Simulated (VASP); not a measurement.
## RaBr2: relaxation of shape and atoms at fixed volume with PBE

RaBr2:

```
CELL_PARAMETERS angstrom
5.13546 0.00000 0.00000
-2.56773 4.44744 0.00000
0.00000 0.00000 7.81511
ATOMIC_POSITIONS crystal
Ra 0.00000 0.00000 0.00000
Br 0.33333 0.66667 0.19718
Br 0.66667 0.33333 0.80282
```

```json
{
 "Program": "VASP 6.6.1",
 "Task": "relaxation of shape and atoms at fixed volume",
 "Functional": "PBE",
 "Potentials or basis": "VASP PAW PBE potentials, release 64 (Ra_sv, Br)",
 "Cutoff": "600 eV",
 "k mesh": "6 × 6 × 4",
 "Occupations": "gaussian, width 0.05 eV",
 "Spin": "no spin polarisation",
 "Dipole correction": "no",
 "Further INCAR settings": "ALGO = Fast; EDIFF = 1e-06; IBRION = 2; EDIFFG = -0.01; NSW = 60; ISIF = 4"
}
```

- Pressure after relaxing: -0.1 GPa
- Largest force after relaxing: 0.004 eV/Å
- Band gap on the k mesh: 4.39 eV (least direct gap 4.41 eV)

Forces in eV/Å, atoms in the order of the input:
```
Ra   0.000  0.000  0.000
Br   0.000  0.000 -0.004
Br   0.000  0.000  0.004
```

Final structure:
```
CELL_PARAMETERS angstrom
5.13546 0.00000 0.00000
-2.56773 4.44744 0.00000
0.00000 0.00000 7.81511
ATOMIC_POSITIONS crystal
Ra 0.00000 0.00000 0.00000
Br 0.33333 0.66667 0.19718
Br 0.66667 0.33333 0.80282
```

Levels at points of the mesh, in eV from the valence-band top:
```csv
k point,band 8,band 9,band 10,band 11,band 12,band 13,band 14,band 15,band 16
"(0.00, 0.00, 0.00)",-0.90,-0.90,-0.13,-0.13,-0.02,4.39,6.05,6.05,6.96
"(0.50, 0.00, 0.00)",-0.61,-0.39,-0.29,-0.27,-0.17,5.36,6.28,6.97,7.26
"(0.00, 0.00, 0.50)",-0.89,-0.88,-0.17,-0.14,-0.14,5.01,6.01,6.01,6.15
"(0.50, 0.00, 0.50)",-0.62,-0.44,-0.27,-0.25,-0.09,5.48,6.52,6.98,7.10
```

It took 74 s on 1 thread of Intel(R) Xeon(R) 6975P-C (Granite Rapids) (shared host), peak memory 0.4 GiB.

Caveat: the relaxation stopped at its first step, so nothing moved; spin-orbit coupling is left out, which moves the levels of the heavy elements; this functional lacks dispersion, which binds layers or chains, so the pressure and a relaxed spacing across them are unreliable. A k mesh can miss the band edges.
